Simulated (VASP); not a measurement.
# Ti in VASP: single point with PBE

Aim: the single point of Ti with PBE.

Everything below comes from runs of VASP 6.6.1. Logs are shortened: lines on timing, memory, paths and dates and some standing lists are left out, and cuts for length are marked.

## 1. The cell of the first run

The cell holds a slab with vacuum, 10 atoms: a = 2.938 Å, b = 5.501 Å, c = 25.790 Å, α = 90.00°, β = 90.00°, γ = 105.49°.

## 2. Single point, PBE

Input file INCAR:

```
SYSTEM = Ti
ALGO = Normal ; AMIX = 0.1
AMIX_MAG = 0.4 ; BMIX = 1E-4
BMIX_MAG = 1E-4 ; EDIFF = 1E-6
ENCUT = 450 ; GGA = PE
GGA_COMPAT = .False. ; ISIF = 2
ISMEAR = 0 ; ISYM = 0
KPAR = 4 ; LASPH = .True.
LCHARG = .False. ; LREAL = .False.
LWAVE = .False. ; NBANDS = 71
NELM = 300 ; NELMDL = -8
PREC = Accurate ; SIGMA = 0.1
```

Input file KPOINTS:

```
k-points
0
Gamma
  12 7 1
  0 0 0
```

Input file POSCAR:

```
Ti
1.0
    2.9384580613      0.0000000000      0.0000000000
   -1.4692290307      5.3013487498      0.0000000000
    0.0000000000      0.0000000000     25.7900303010
Ti
10
Direct
    0.4422069682      0.8844139365      0.2908100499
    0.7882169229      0.5764338458      0.3629445155
    0.0574189138      0.1148378276      0.3773714086
    0.4034288685      0.8068577369      0.4495058741
    0.6726308594      0.3452617188      0.4639327672
    0.0186408140      0.0372816281      0.5360672328
    0.2878428050      0.5756856099      0.5504941259
    0.6338527596      0.2677055192      0.6226285914
    0.9030547505      0.8061095011      0.6370554845
    0.2490647052      0.4981294104      0.7091899501
```

Potentials or basis: VASP PAW PBE potentials, release 64 (Ti_sv).

On the command line:

```console
$ cat potpaw_PBE.64/Ti_sv/POTCAR > POTCAR
$ mpirun -np 4 vasp_std > vasp.out
```

OUTCAR:

```text
SYSTEM = Ti
   AMIX = 0.1
   AMIX_MAG = 0.4
   EDIFF = 1E-6
   ENCUT = 450
   GGA = PE
   ISIF = 2
   ISMEAR = 0
   ISYM = 0
   LASPH = .True.
   LREAL = .False.
   NELM = 300
   NELMDL = -8
   PREC = Accurate

 ion  position               nearest neighbor table
   1  0.442  0.884  0.291-   2 2.88   2 2.88
   2  0.788  0.576  0.363-   5 2.88   3 2.88   3 2.88   3 2.88   1 2.88   1 2.88
   3  0.057  0.115  0.377-   4 2.88   4 2.88   2 2.88   2 2.88   2 2.88
   4  0.403  0.807  0.450-   3 2.88   3 2.88   5 2.88   5 2.88   5 2.88   7 2.88
   5  0.673  0.345  0.464-   2 2.88   4 2.88   4 2.88   4 2.88   6 2.88   6 2.88
   6  0.019  0.037  0.536-   9 2.88   7 2.88   7 2.88   7 2.88   5 2.88   5 2.88
   7  0.288  0.576  0.550-   8 2.88   8 2.88   6 2.88   6 2.88   6 2.88   4 2.88
   8  0.634  0.268  0.623-   7 2.88   7 2.88   9 2.88   9 2.88   9 2.88
   9  0.903  0.806  0.637-   6 2.88   8 2.88   8 2.88   8 2.88  10 2.88  10 2.88
  10  0.249  0.498  0.709-   9 2.88   9 2.88

IMPORTANT INFORMATION: All symmetrisations will be switched off!
NOSYMM: (Re-)initialisation of all symmetry stuff for point group C_1.

----------------------------------------------------------------------------------------

                                     Primitive cell

  volume of cell :     401.7517

  direct lattice vectors                    reciprocal lattice vectors
     2.938458061  0.000000000  0.000000000     0.340314539  0.094315621  0.000000000
    -1.469229031  5.301348750  0.000000000     0.000000000  0.188631242  0.000000000
     0.000000000  0.000000000 25.790030301     0.000000000  0.000000000  0.038774673

  length of vectors
     2.938458061  5.501175557 25.790030301     0.353142212  0.188631242  0.038774673

  position of ions in fractional coordinates (direct lattice)
     0.442206968  0.884413937  0.290810050
     0.788216923  0.576433846  0.362944515
     0.057418914  0.114837828  0.377371409
     0.403428869  0.806857737  0.449505874
     0.672630859  0.345261719  0.463932767
     0.018640814  0.037281628  0.536067233
     0.287842805  0.575685610  0.550494126
     0.633852760  0.267705519  0.622628591
     0.903054750  0.806109501  0.637055485
     0.249064705  0.498129410  0.709189950

  ion indices of the primitive-cell ions
   primitive index   ion index
                 1           1
                 2           2
                 3           3
                 4           4
                 5           5
[... 105 lines left out ...]
   ISIF   =      2    stress and relaxation
   ISYM   =      0    0-nonsym 1-usesym 2-fastsym
   POTIM  = 0.5000    time-step for ionic-motion
   TEBEG  =    0.0;   TEEND  =   0.0 temperature during run
   PSTRESS=    0.0 pullay stress
   NELECT =     120.0000    total number of electrons
   NUPDOWN=      -1.0000    fix difference up-down
   EMIN   =  10.00;   EMAX   =-10.00  energy-range for DOS
   EFERMI =   0.00;   METHOD = LEGACY
   ISMEAR =     0;   SIGMA  =   0.10  broadening in eV -4-tet -1-fermi 0-gaus
   EFERMI_NEDOS =   21; number of points for ismear=-14 and -15
   IALGO  =     38    algorithm
   IMIX   =      4    mixing-type and parameters
     AMIX     =   0.10;   BMIX     =  0.00
     AMIX_MAG =   0.40;   BMIX_MAG =  0.00
  volume/ion in A,a.u.               =      40.18       271.12
  Fermi-wavevector in a.u.,A,eV,Ry     =   1.094333  2.067989 16.293845  1.197564
  Thomas-Fermi vector in A             =   2.230635
   LORBIT       =      0    0 simple, 1 ext, 2 COOP (PROOUT), +10 PAW based schemes
   GGA     = PE    functional components
   LHFCALC =     F    Hartree Fock is set to
   AEXX    =    0.0000 exact exchange contribution
   IVDW    =     0    specifies the selected vdW correction
   LEPSILON=     F    determine dielectric tensor
   LRPA    =     F    only Hartree local field effects (RPA)
 non-spin polarized calculation
 Gauss-broadening in eV      SIGMA  =   0.10
  energy-cutoff  :      450.00
  volume of cell :      401.75
 maximum number of plane-waves:      8773
   NGX = 11   NGY = 19   NGZ = 89

 number of electron     119.9999998 magnetization

 Free energy of the ion-electron system (eV)
  ---------------------------------------------------
  ext. energy  EPLUGINS =         0.00000000
  ---------------------------------------------------
  free energy    TOTEN  =       -73.18304067 eV

  energy without entropy =      -73.09899286  energy(sigma->0) =      -73.14101677

 E-fermi :   1.8808     XC(G=0):  -5.9868

 val. band max:        1.8790980718   @ k =   0.3333  -0.0000   0.0000
 cond. band min:       1.8821127880   @ k =   0.0833  -0.0000   0.0000
 fundamental gap:      0.0030147162
 Fermi energy:         1.8808478449

 k-point     1 :       0.0000    0.0000    0.0000
  band No.  band energies     occupation
      1     -55.3176      2.00000
      2     -55.3170      2.00000
      3     -54.9605      2.00000
      4     -54.9249      2.00000
      5     -54.8803      2.00000
      6     -54.8587      2.00000
[... 1765 lines left out ...]
     70       2.5874      0.00000
     71       2.6709      0.00000

 [... further k-points ...]

------------------------ aborting loop because EDIFF is reached ----------------------------------------

  FORCE on cell =-STRESS in cart. coord.  units (eV):
  Direction    XX          YY          ZZ          XY          YZ          ZX
  --------------------------------------------------------------------------------------
  -------------------------------------------------------------------------------------
  Total       -4.9020049     -5.9842273     -5.9540108      0.0029121     -0.5499568     -0.0012367
  in kB      -19.5490923    -23.8649724    -23.7444696      0.0116135     -2.1932160     -0.0049321
  external PRESSURE =     -22.3861781 kB  Pullay stress =       0.0000000 kB

 VOLUME and BASIS-vectors are now :
 -----------------------------------------------------------------------------
  energy-cutoff  :      450.00
  volume of cell :      401.75
      direct lattice vectors                 reciprocal lattice vectors
     2.938458061  0.000000000  0.000000000     0.340314539  0.094315621  0.000000000
    -1.469229031  5.301348750  0.000000000     0.000000000  0.188631242  0.000000000
     0.000000000  0.000000000 25.790030301     0.000000000  0.000000000  0.038774673

 POSITION                                       TOTAL-FORCE (eV/Angst)
 -----------------------------------------------------------------------------------
     -0.00000      4.68859      7.50000        -0.000316      0.000431      1.094063
      1.46923      3.05588      9.36035        -0.000352      0.448952     -0.499468
     -0.00000      0.60880      9.73242         0.000684     -0.408101     -0.412804
      0.00000      4.27743     11.59277         0.000044     -0.061317     -0.022030
      1.46923      1.83035     11.96484         0.000213      0.059012     -0.060145
     -0.00000      0.19764     13.82519        -0.001060     -0.059611      0.060725
      0.00000      3.05191     14.19726         0.000290      0.061668      0.022315
      1.46923      1.41920     16.05761         0.000141      0.408661      0.411759
      1.46923      4.27347     16.42968         0.000542     -0.448299      0.498387
     -0.00000      2.64076     18.29003        -0.000187     -0.001396     -1.092802
 -----------------------------------------------------------------------------------
    total drift:                                0.000362      0.000108     -0.003319

  FREE ENERGIE OF THE ION-ELECTRON SYSTEM (eV)
  ---------------------------------------------------
  free  energy   TOTEN  =       -73.1830406676 eV

  energy  without entropy=      -73.0989928643  energy(sigma->0) =      -73.14101677
```

stdout:

```text
POSCAR found type information on POSCAR Ti
 POSCAR found :  1 types and      10 ions
 scaLAPACK will be used
 LDA part: xc-table for (Slater+PW92), standard interpolation
 -----------------------------------------------------------------------------
|                                                                             |
|           W    W    AA    RRRRR   N    N  II  N    N   GGGG   !!!           |
|           W    W   A  A   R    R  NN   N  II  NN   N  G    G  !!!           |
|           W    W  A    A  R    R  N N  N  II  N N  N  G       !!!           |
|           W WW W  AAAAAA  RRRRR   N  N N  II  N  N N  G  GGG   !            |
|           WW  WW  A    A  R   R   N   NN  II  N   NN  G    G                |
|           W    W  A    A  R    R  N    N  II  N    N   GGGG   !!!           |
|                                                                             |
|     Your reciprocal lattice and k-lattice belong to different lattice       |
|     classes:                                                                |
|                                                                             |
|        The reciprocal lattice is base centered orthorhombic,                |
|        whereas your k-lattice is simple monoclinic.                         |
|                                                                             |
|     Results are often still useful ...                                      |
|                                                                             |
 -----------------------------------------------------------------------------

 POSCAR, INCAR and KPOINTS ok, starting setup
 FFT: planning ... GRIDC
 FFT: planning ... GRID_SOFT
 FFT: planning ... GRID
 WAVECAR not read
 entering main loop
```

Run time: 8.8 min. Hardware: 4 MPI ranks of AMD EPYC 9R45 (Zen 5), shared host; peak memory 0.81 GiB.

Results:

```
Free energy            : -73.1830 eV
Largest force          : 1.094 eV/Å
Band gap on the k mesh : zero (bands 60 and 61 overlap by 0.48 eV)
```

Forces on the atoms (eV/Å):
```
Ti   0.000  0.000  1.094
Ti   0.000  0.449 -0.499
Ti   0.001 -0.408 -0.413
Ti   0.000 -0.061 -0.022
Ti   0.000  0.059 -0.060
Ti  -0.001 -0.060  0.061
Ti   0.000  0.062  0.022
Ti   0.000  0.409  0.412
Ti   0.001 -0.448  0.498
Ti   0.000 -0.001 -1.093
```

Caveat: there is no dipole correction, which matters where the two faces differ.
